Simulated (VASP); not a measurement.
Write the native input for VASP 6.6.1 that does the following.

* Task: single point
* Functional: PBE
* Potentials or basis: VASP PAW PBE potentials, release 64 (Co)
* Cutoff: 520 eV
* k mesh: 24 × 24 × 12
* Occupations: gaussian, width 0.15 eV
* Spin: no spin polarisation
* Dipole correction: no
* Further INCAR settings: ALGO = Fast; EDIFF = 1e-06; NBANDS = 16

The structure of Co lies in POSCAR:

```
Co
1.0
    2.6858061516      0.0000000000      0.0000000000
   -1.3429030758      2.3259763569      0.0000000000
    0.0000000000      0.0000000000      4.3437604874
Co
2
Direct
    0.6666666667      0.3333333333      0.2500000000
    0.3333333333      0.6666666667      0.7500000000
```

These files were run (other wordings do the same):

INCAR

```
ALGO     = Fast           # electronic algorithm
EDIFF    = 1E-6           # SCF threshold, eV
ENCUT    = 520            # plane-wave cutoff, eV
GGA      = PE             # functional
ISIF     = 2              # what is computed and relaxed
ISMEAR   = 0              # smearing method
LASPH    = T              # aspherical terms in the spheres
LCHARG   = F              # write CHGCAR
LREAL    = F              # projectors in reciprocal space
LWAVE    = F              # write WAVECAR
NBANDS   = 16             # bands
NELM     = 80             # most SCF steps
PREC     = Accurate       # precision mode
SIGMA    = 0.15           # smearing width, eV
```

KPOINTS

```
k-points
0
Gamma
  24 24 12
```

Potentials or basis: VASP PAW PBE potentials, release 64 (Co).

Run with:

```console
$ cat potpaw_PBE.64/Co/POTCAR > POTCAR
$ mpirun -np 1 vasp_std > vasp.out
```

Results of the run:

```yaml
Pressure: -35.0 GPa
Band_gap_on_the_k_mesh: zero (band 9 reaches 7.41 eV, above the bottom of band 10 at 6.40 eV)
```

Caveat: the run has no spin polarisation.

Run time: 83 s on 1 thread of Intel(R) Xeon(R) Platinum 8559C (Emerald Rapids), on a shared host, peak memory 0.26 GiB.
